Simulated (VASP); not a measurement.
Write the native input for VASP 6.6.1 that does the following.

| Property | Result |
| --- | --- |
| Task | single point |
| Functional | LDA |
| Potentials or basis | VASP PAW LDA potentials, release 64 (Ta_pv, C) |
| Cutoff | 600 eV |
| k mesh | 16 × 16 × 16 |
| Occupations | gaussian, width 0.1 eV |
| Spin | no spin polarisation |
| Dipole correction | no |
| Further INCAR settings | ALGO = Normal; EDIFF = 1e-06; NBANDS = 14 |

The structure of TaC lies in POSCAR:

```
TaC
1.0
    0.0000000000      2.2068634361      2.2068634361
    2.2068634361      0.0000000000      2.2068634361
    2.2068634361      2.2068634361      0.0000000000
Ta C
1 1
Direct
    0.0000000000      0.0000000000      0.0000000000
    0.5000000000      0.5000000000      0.5000000000
```

One way to write it, as run:

INCAR

```
SYSTEM = TaC
PREC = Accurate ; ENCUT = 600
EDIFF = 1E-6 ; ISMEAR = 0
SIGMA = 0.1 ; LREAL = .False.
LASPH = .True. ; NELM = 120
ALGO = Normal ; ISIF = 2
LWAVE = .False. ; LCHARG = .False.
GGA = CA ; NBANDS = 14
GGA_COMPAT = .False.
```

KPOINTS

```
Automatic mesh
0
Gamma
  16 16 16
  0 0 0
```

Potentials or basis: VASP PAW LDA potentials, release 64 (Ta_pv, C).

Launch:

```bash
$ cat potpaw_LDA.64/Ta_pv/POTCAR potpaw_LDA.64/C/POTCAR > POTCAR
$ mpirun -np 1 vasp_std > vasp.out
```

Results of the run:

The pressure is 1.8 GPa. The band gap on the k mesh is zero (an odd number of electrons rules out a gap without spin polarisation).

Caveat: spin-orbit coupling is left out, which moves the levels of the heavy elements; an odd number of electrons without spin polarisation forces a metal; a magnetic or distorted state may lie lower.

Wall time 3.3 min on 1 thread of Intel Xeon 8259CL, with other jobs on the host, peak memory 0.16 GiB.
